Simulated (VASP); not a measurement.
# WS2 in VASP: single point with PBEsol

Aim: the single point of WS2 with PBEsol.

Program: VASP 6.6.1. These are calculated values, not measurements. Logs are shortened: lines on timing, memory, paths and dates and some standing lists are left out, and cuts for length are marked.

## (1) The cell of the first run

The cell holds a slab with vacuum, 3 atoms: a = 3.176 Å, b = 3.176 Å, c = 24.940 Å, α = 90.00°, β = 90.00°, γ = 120.00°.

## (2) Single point, PBEsol

The input, INCAR:

```
PREC     = Accurate       # precision mode
ENCUT    = 400            # plane-wave cutoff, eV
EDIFF    = 1E-6           # SCF threshold, eV
ISMEAR   = 0              # smearing method
SIGMA    = 0.04           # smearing width, eV
LREAL    = False          # projectors in reciprocal space
LASPH    = True           # aspherical terms in the spheres
NELM     = 120            # most SCF steps
ALGO     = Normal         # electronic algorithm
ISIF     = 2              # what is computed and relaxed
LWAVE    = False          # write WAVECAR
LCHARG   = False          # write CHGCAR
LDIPOL   = True         
IDIPOL   = 3            
DIPOL    = 0.5 0.5 0.371
GGA      = PS             # functional
NBANDS   = 20             # bands
GGA_COMPAT= False        
NELMDL   = -8
```

The input, KPOINTS:

```
regular mesh
0
Gamma
  12 12 1
```

The input, POSCAR:

```
WS2
1.0
    3.1764523199      0.0000000000      0.0000000000
   -1.5882261599      2.7508884030      0.0000000000
    0.0000000000      0.0000000000     24.9400000000
S W
2 1
Direct
    0.6666666667      0.3333333333      0.3090670531
    0.6666666667      0.3333333333      0.4338698532
    0.3333333333      0.6666666667      0.3714436837
```

Potentials or basis: VASP PAW PBE potentials, release 64 (S, W_sv).

Command:

```sh
$ cat potpaw_PBE.64/S/POTCAR potpaw_PBE.64/W_sv/POTCAR > POTCAR
$ mpirun -np 1 vasp_std > vasp.out
```

OUTCAR:

```text
PREC = Accurate
   ENCUT = 400
   EDIFF = 1E-6
   ISMEAR = 0
   LREAL = False
   LASPH = True
   NELM = 120
   ISIF = 2
   GGA = PS
   NELMDL = -8

 ion  position               nearest neighbor table
   1  0.667  0.333  0.309-   3 2.40   3 2.40   3 2.40
   2  0.667  0.333  0.434-   3 2.41   3 2.41   3 2.41
   3  0.333  0.667  0.371-   1 2.40   1 2.40   1 2.40   2 2.41   2 2.41   2 2.41

  LATTYP: Found a hexagonal cell.
 ALAT       =     3.1764523199
 C/A-ratio  =     7.8515266367

  Lattice vectors:

 A1 = (   3.1764523199,   0.0000000000,   0.0000000000)
 A2 = (  -1.5882261599,   2.7508884030,   0.0000000000)
 A3 = (   0.0000000000,   0.0000000000,  24.9400000000)

Analysis of symmetry for initial positions (statically):
=====================================================================
 Subroutine PRICEL returns:
 Original cell was already a primitive cell.

 Routine SETGRP: Setting up the symmetry group for a
 hexagonal supercell.

 Subroutine GETGRP returns: Found  6 space group operations
 (whereof  6 operations were pure point group operations)
 out of a pool of 24 trial point group operations.

The static configuration has the point symmetry C_3v.

Analysis of symmetry for dynamics (positions and initial velocities):
=====================================================================
 Subroutine PRICEL returns:
 Original cell was already a primitive cell.

 Routine SETGRP: Setting up the symmetry group for a
 hexagonal supercell.

 Subroutine GETGRP returns: Found  6 space group operations
 (whereof  6 operations were pure point group operations)
 out of a pool of 24 trial point group operations.

The dynamic configuration has the point symmetry C_3v.

 Subroutine INISYM returns: Found  6 space group operations
 (whereof  6 operations are pure point group operations),
 and found     1 'primitive' translations

----------------------------------------------------------------------------------------

                                     Primitive cell

  volume of cell :     217.9274

  direct lattice vectors                    reciprocal lattice vectors
     3.176452320  0.000000000  0.000000000     0.314816625  0.181759463  0.000000000
    -1.588226160  2.750888403  0.000000000     0.000000000  0.363518927  0.000000000
     0.000000000  0.000000000 24.940000000     0.000000000  0.000000000  0.040096231

  length of vectors
     3.176452320  3.176452320 24.940000000     0.363518927  0.363518927  0.040096231

  position of ions in fractional coordinates (direct lattice)
     0.666666667  0.333333333  0.309067053
     0.666666667  0.333333333  0.433869853
     0.333333333  0.666666667  0.371443684

  ion indices of the primitive-cell ions
   primitive index   ion index
                 1           1
                 2           2
                 3           3

----------------------------------------------------------------------------------------

 KPOINTS: regular mesh

Automatic generation of k-mesh.
 Grid dimensions read from file:
 generate k-points for:   12   12    1

 Generating k-lattice:

  Cartesian coordinates                     Fractional coordinates (reciprocal lattice)
     0.026234719  0.015146622  0.000000000     0.083333333  0.000000000  0.000000000
     0.000000000  0.030293244  0.000000000     0.000000000  0.083333333  0.000000000
     0.000000000  0.000000000  0.040096231     0.000000000  0.000000000  1.000000000

  Length of vectors
     0.030293244  0.030293244  0.040096231

  Shift w.r.t. Gamma in fractional coordinates (k-lattice)
     0.000000000  0.000000000  0.000000000

 Subroutine IBZKPT returns following result:
 ===========================================

 Found     19 irreducible k-points:

 Following reciprocal coordinates:
            Coordinates               Weight
  0.000000  0.000000  0.000000      1.000000
  0.083333 -0.000000  0.000000      6.000000
  0.166667 -0.000000  0.000000      6.000000
  0.250000 -0.000000  0.000000      6.000000
  0.333333 -0.000000  0.000000      6.000000
  0.416667  0.000000  0.000000      6.000000
[... 11 lines left out ...]
  0.333333  0.250000  0.000000     12.000000
  0.333333  0.333333  0.000000      2.000000
   k-points           NKPTS =     19   k-points in BZ     NKDIM =     19   number of bands    NBANDS=     20
   number of dos      NEDOS =    301   number of ions     NIONS =      3
   total plane-waves  NPLWV =  96768
   dimension x,y,z NGX =    24 NGY =   24 NGZ =  168
   dimension x,y,z NGXF=    48 NGYF=   48 NGZF=  336
   ions per type =               2   1
   NGX,Y,Z   is equivalent  to a cutoff of  12.56, 12.56, 11.20 a.u.
   NGXF,Y,Z  is equivalent  to a cutoff of  25.12, 25.12, 22.40 a.u.
 SYSTEM =  unknown system
   PREC   = accura    normal or accurate (medium, high low for compatibility)
   ISTART =      0    job   : 0-new  1-cont  2-samecut
   ICHARG =      2    charge: 1-file 2-atom 10-const
   ISPIN  =      1    spin polarized calculation?
   LNONCOLLINEAR =      F non collinear calculations
   LSORBIT =      F    spin-orbit coupling
   LASPH  =      T    aspherical Exc in radial PAW
   ENCUT  =  400.0 eV  29.40 Ry    5.42 a.u.   5.18  5.18 40.67*2*pi/ulx,y,z
   NELM   =    120;   NELMIN=  2; NELMDL= -8     # of ELM steps
   EDIFF  = 0.1E-05   stopping-criterion for ELM
   LREAL  =      F    real-space projection
   EDIFFG = 0.1E-04   stopping-criterion for IOM
   NSW    =      0    number of steps for IOM
   IBRION =     -1    ionic relax: 0-MD 1-quasi-New 2-CG
   NFREE  =      0    steps in history (QN), initial steepest desc. (CG)
   ISIF   =      2    stress and relaxation
   ISYM   =      2    0-nonsym 1-usesym 2-fastsym
   POTIM  = 0.5000    time-step for ionic-motion
   TEBEG  =    0.0;   TEEND  =   0.0 temperature during run
   PSTRESS=    0.0 pullay stress
   NELECT =      26.0000    total number of electrons
   NUPDOWN=      -1.0000    fix difference up-down
   EMIN   =  10.00;   EMAX   =-10.00  energy-range for DOS
   EFERMI =   0.00;   METHOD = LEGACY
   ISMEAR =     0;   SIGMA  =   0.04  broadening in eV -4-tet -1-fermi 0-gaus
   EFERMI_NEDOS =   21; number of points for ismear=-14 and -15
   IALGO  =     38    algorithm
   IMIX   =      4    mixing-type and parameters
     AMIX     =   0.40;   BMIX     =  1.00
     AMIX_MAG =   1.60;   BMIX_MAG =  1.00
  volume/ion in A,a.u.               =      72.64       490.22
  Fermi-wavevector in a.u.,A,eV,Ry     =   0.805926  1.522980  8.837219  0.649517
  Thomas-Fermi vector in A             =   1.914263
   LORBIT       =      0    0 simple, 1 ext, 2 COOP (PROOUT), +10 PAW based schemes
   GGA     = PS    functional components
   LHFCALC =     F    Hartree Fock is set to
   AEXX    =    0.0000 exact exchange contribution
   IVDW    =     0    specifies the selected vdW correction
   LEPSILON=     F    determine dielectric tensor
   LRPA    =     F    only Hartree local field effects (RPA)
 non-spin polarized calculation
 Gauss-broadening in eV      SIGMA  =   0.04
  energy-cutoff  :      400.00
  volume of cell :      217.93
 maximum number of plane-waves:      3995
 NGX is ok and might be reduce to    24
   NGX = 11   NGY = 11   NGZ = 81

 dipolmoment           0.000000      0.000000      0.000002 electrons x Angstroem

 number of electron      25.9999998 magnetization

 dipolmoment           0.000000      0.000000     -0.000032 electrons x Angstroem

 Free energy of the ion-electron system (eV)
  ---------------------------------------------------
  ext. energy  EPLUGINS =         0.00000000
  ---------------------------------------------------
  free energy    TOTEN  =       -25.23906088 eV

  energy without entropy =      -25.23906088  energy(sigma->0) =      -25.23906088

 E-fermi :  -2.5298     XC(G=0):  -3.1175

 val. band max:       -2.7007367269   @ k =   0.3333   0.3333   0.0000
 cond. band min:      -0.8971708982   @ k =   0.3333   0.3333   0.0000
 fundamental gap:      1.8035658287
 Fermi energy:        -2.5297840165

 k-point     1 :       0.0000    0.0000    0.0000
  band No.  band energies     occupation
      1     -76.6352      2.00000
      2     -40.8881      2.00000
      3     -40.7292      2.00000
      4     -40.7292      2.00000
      5     -17.4917      2.00000
      6     -15.7872      2.00000
[... 12 lines left out ...]
     19       2.7742      0.00000
     20       2.9227      0.00000

 k-point     2 :       0.0833   -0.0000    0.0000
  band No.  band energies     occupation
      1     -76.6340      2.00000
      2     -40.8839      2.00000
      3     -40.7528      2.00000
      4     -40.7346      2.00000
      5     -17.3749      2.00000
      6     -15.7456      2.00000
[... 12 lines left out ...]
     19       2.9122      0.00000
     20       3.2055      0.00000

 k-point     3 :       0.1667   -0.0000    0.0000
  band No.  band energies     occupation
      1     -76.6308      2.00000
      2     -40.8722      2.00000
      3     -40.8169      2.00000
      4     -40.7496      2.00000
      5     -17.0422      2.00000
      6     -15.6274      2.00000
[... 12 lines left out ...]
     19       3.3130      0.00000
     20       3.7457      0.00000

 k-point     4 :       0.2500   -0.0000    0.0000
  band No.  band energies     occupation
      1     -76.6265      2.00000
      2     -40.9033      2.00000
      3     -40.8563      2.00000
      4     -40.7699      2.00000
      5     -16.5478      2.00000
      6     -15.4537      2.00000
[... 12 lines left out ...]
     19       3.9347      0.00000
     20       4.3941      0.00000

 k-point     5 :       0.3333   -0.0000    0.0000
  band No.  band energies     occupation
      1     -76.6221      2.00000
      2     -40.9884      2.00000
      3     -40.8403      2.00000
      4     -40.7902      2.00000
      5     -15.9881      2.00000
      6     -15.2627      2.00000
[... 12 lines left out ...]
     19       4.5963      0.00000
     20       4.7020      0.00000

 k-point     6 :       0.4167    0.0000    0.0000
  band No.  band energies     occupation
      1     -76.6189      2.00000
      2     -41.0500      2.00000
      3     -40.8285      2.00000
      4     -40.8049      2.00000
      5     -15.5155      2.00000
      6     -15.1092      2.00000
[... 12 lines left out ...]
     19       4.8644      0.00000
     20       5.0228      0.00000

 k-point     7 :       0.5000   -0.0000    0.0000
  band No.  band energies     occupation
      1     -76.6178      2.00000
      2     -41.0723      2.00000
      3     -40.8242      2.00000
      4     -40.8103      2.00000
      5     -15.3231      2.00000
      6     -15.0495      2.00000
[... 12 lines left out ...]
     19       4.9630      0.00000
     20       5.2705      0.00000
[... 162 lines left out ...]
 k-point    15 :       0.3333    0.1667    0.0000
  band No.  band energies     occupation
      1     -76.6178      2.00000
      2     -41.0296      2.00000
      3     -40.8547      2.00000
      4     -40.8243      2.00000
      5     -15.3466      2.00000
      6     -15.0291      2.00000
[... 12 lines left out ...]
     19       5.6070      0.00000
     20       5.8253      0.00000

 k-point    16 :       0.4167    0.1667    0.0000
  band No.  band energies     occupation
      1     -76.6168      2.00000
      2     -41.0444      2.00000
      3     -40.8641      2.00000
      4     -40.8205      2.00000
      5     -15.1773      2.00000
      6     -14.9712      2.00000
[... 12 lines left out ...]
     19       5.9765      0.00000
     20       6.5641      0.00000

 k-point    17 :       0.2500    0.2500    0.0000
  band No.  band energies     occupation
      1     -76.6178      2.00000
      2     -41.0093      2.00000
      3     -40.8755      2.00000
      4     -40.8243      2.00000
      5     -15.3542      2.00000
      6     -15.0223      2.00000
[... 12 lines left out ...]
     19       5.3828      0.00000
     20       5.8434      0.00000

 k-point    18 :       0.3333    0.2500    0.0000
  band No.  band energies     occupation
      1     -76.6162      2.00000
      2     -41.0135      2.00000
      3     -40.9100      2.00000
      4     -40.8184      2.00000
      5     -15.0930      2.00000
      6     -14.9232      2.00000
[... 12 lines left out ...]
     19       5.0843      0.00000
     20       6.4707      0.00000

 k-point    19 :       0.3333    0.3333    0.0000
  band No.  band energies     occupation
      1     -76.6156      2.00000
      2     -40.9866      2.00000
      3     -40.9513      2.00000
      4     -40.8163      2.00000
      5     -14.9980      2.00000
      6     -14.8809      2.00000
[... 12 lines left out ...]
     19       4.4048      0.00000
     20       6.6683      0.00000

------------------------ aborting loop because EDIFF is reached ----------------------------------------

 vacuum level on the upper side and lower side of the slab       (xc-potential included)        -0.010        -0.009

  FORCE on cell =-STRESS in cart. coord.  units (eV):
  Direction    XX          YY          ZZ          XY          YZ          ZX
  --------------------------------------------------------------------------------------
  -------------------------------------------------------------------------------------
  Total       -0.9284378     -0.9284378      0.0075832     -0.0000000      0.0000000      0.0000000
  in kB       -6.8257694     -6.8257694      0.0557510     -0.0000000      0.0000000      0.0000000
  external PRESSURE =      -4.5319293 kB  Pullay stress =       0.0000000 kB

 VOLUME and BASIS-vectors are now :
 -----------------------------------------------------------------------------
  energy-cutoff  :      400.00
  volume of cell :      217.93
      direct lattice vectors                 reciprocal lattice vectors
     3.176452320  0.000000000  0.000000000     0.314816625  0.181759463  0.000000000
    -1.588226160  2.750888403  0.000000000     0.000000000  0.363518927  0.000000000
     0.000000000  0.000000000 24.940000000     0.000000000  0.000000000  0.040096231

 POSITION                                       TOTAL-FORCE (eV/Angst)
 -----------------------------------------------------------------------------------
      1.58823      0.91696      7.70813        -0.000000      0.000000     -0.020758
      1.58823      0.91696     10.82071         0.000000      0.000000      0.000417
     -0.00000      1.83393      9.26381         0.000000     -0.000000      0.020341
 -----------------------------------------------------------------------------------
    total drift:                               -0.000000     -0.000000     -0.000644

  FREE ENERGIE OF THE ION-ELECTRON SYSTEM (eV)
  ---------------------------------------------------
  free  energy   TOTEN  =       -25.2390608825 eV

  energy  without entropy=      -25.2390608825  energy(sigma->0) =      -25.23906088

 vacuum level on the upper side and lower side of the slab         3.038         3.039
```

Wall time 85 s (1 thread of Intel Xeon Platinum 8259CL at 2.50GHz (Skylake/Cascade Lake), shared host); peak memory 0.31 GiB.

What came out:

| Item | Value |
| --- | --- |
| Free energy | -25.2391 eV |
| Largest force | 0.021 eV/Å |
| Band gap on the k mesh | 1.80 eV |

Forces in eV/Å, atoms in the order of the input:
```
S    0.000  0.000 -0.021
S    0.000  0.000  0.000
W    0.000  0.000  0.020
```

Caveat: the PAW data sets were made with another functional, which shifts forces and pressure a little; spin-orbit coupling is left out, which moves the levels of the heavy elements.
